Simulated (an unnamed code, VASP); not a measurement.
One calculation of GaN, two programs

```
CELL_PARAMETERS angstrom
3.21838 0.00000 0.00000
-1.60919 2.78720 0.00000
0.00000 0.00000 5.24298
ATOMIC_POSITIONS crystal
Ga 0.33333 0.66667 0.00000
Ga 0.66667 0.33333 0.50000
N 0.33333 0.66667 0.50000
N 0.66667 0.33333 0.00000
```

Alike in both runs: task single point; functional PBE; k mesh 8 × 8 × 5; no spin polarisation.

|  | VASP | unnamed code |
| --- | --- | --- |
| version | VASP 6.6.1 | unnamed code |
| potentials or method | VASP PAW PBE potentials, release 64 (Ga_d, N) | scalar-relativistic, plane waves, PAW |
| plane-wave cutoff (eV) | 600 | 420 |
| occupations | gaussian, width 0.01 eV | fixed |
| valence electrons in the cell | 36 | 36 |

|  | VASP | unnamed code | unnamed code less VASP |
| --- | --- | --- | --- |
| gap on the k mesh at the Fermi level (eV) | 1.68 | 1.68 | 0.000 |
| least direct gap on the mesh (eV) | 1.68 | 1.68 | 0.000 |

Run times:

|  | VASP | unnamed code |
| --- | --- | --- |
| wall time | not given | 13 s |
| run on | 1 core | 1 thread |
| processor | Intel Xeon 8259CL | Intel Xeon at 2.3 GHz |
| launch command | `mpirun -np 1 vasp_std > vasp.out` | `dft run input.yaml --threads 1 --pin off --max-ram 4096MiB --backend cpu --events-out ev --progress --plain --runs-dir out` |

Each run was timed once on a shared host, so it is rough. A run may also have computed things that aren't shown. The unnamed code was a development build.
